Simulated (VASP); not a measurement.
Here is a VASP 6.6.1 calculation.

Contents of POSCAR:

```
Ga2AsP
1.0
    3.9183897683      0.0000000000      0.0000000000
   -1.9591948842      3.3934250813      0.0000000000
    0.0000000000      0.0000000000      6.4588142349
P As Ga
1 1 2
Direct
    0.6666666667      0.3333333333     -0.0001326269
    0.3333333333      0.6666666667      0.4988408438
    0.6666666667      0.3333333333      0.6329185597
    0.3333333333      0.6666666667      0.1183732232
```

Contents of INCAR.step1:

```
SYSTEM = Ga2AsP
PREC     = Accurate       ! precision mode
ENCUT    = 550            ! plane-wave cutoff, eV
ISMEAR   = 0              ! smearing method
SIGMA    = 0.01           ! smearing width, eV
LREAL    = .FALSE.        ! projectors in reciprocal space
LASPH    = .TRUE.         ! aspherical terms in the spheres
NELM     = 120            ! most SCF steps
NBANDS   = 26             ! bands
GGA      = PE             ! functional
ALGO     = Normal         ! electronic algorithm
EDIFF    = 1E-5           ! SCF threshold, eV
LWAVE    = .TRUE.         ! write WAVECAR
LCHARG   = .FALSE.        ! write CHGCAR
GGA_COMPAT= .FALSE.
```

File INCAR.step2:

```
SYSTEM = Ga2AsP
PREC     = Accurate       ! precision mode
ENCUT    = 550            ! plane-wave cutoff, eV
EDIFF    = 1E-6           ! SCF threshold, eV
ISMEAR   = 0              ! smearing method
SIGMA    = 0.01           ! smearing width, eV
LREAL    = .FALSE.        ! projectors in reciprocal space
LASPH    = .TRUE.         ! aspherical terms in the spheres
NELM     = 120            ! most SCF steps
ALGO     = Normal         ! electronic algorithm
ISIF     = 2              ! what is computed and relaxed
LWAVE    = .FALSE.        ! write WAVECAR
LCHARG   = .TRUE.         ! write CHGCAR
METAGGA  = R2SCAN         ! meta-GGA
LMIXTAU  = .TRUE.       
LELF     = .TRUE.         ! ELF
LVHAR    = .TRUE.       
NBANDS   = 26             ! bands
ISTART   = 1            
GGA_COMPAT= .FALSE.
```

Contents of KPOINTS:

```
Automatic mesh
0
G
  6 6 2
  0 0 0
```

Potentials or basis: VASP PAW PBE potentials, release 64 (P, As, Ga_d).

Command:

```console
$ cat potpaw_PBE.64/P/POTCAR potpaw_PBE.64/As/POTCAR potpaw_PBE.64/Ga_d/POTCAR > POTCAR
$ cp INCAR.step1 INCAR
$ mpirun -np 1 vasp_std > vasp.out
$ cp INCAR.step2 INCAR
$ mpirun -np 1 vasp_std > vasp.out
```

Estimate the band gap on the k mesh.

1.27 eV.

What does it give for the largest force?

0.016 eV/Å.

Predict the pressure.

0.0 GPa.

Stress tensor (GPa, compression positive):
```
 0.02  0.00  0.00
 0.00  0.02  0.00
 0.00  0.00 -0.07
```

Caveat: the k points lie up to 0.49 Å⁻¹ apart; the PAW data sets were made with another functional, which shifts forces and pressure a little. A k mesh can miss the band edges.

Cost: the r2SCAN single point behind this (4 atoms in its input) took 2.4 min of wall time on one MPI rank of Intel Xeon (Emerald Rapids). The host was shared with other jobs, which can slow a run.
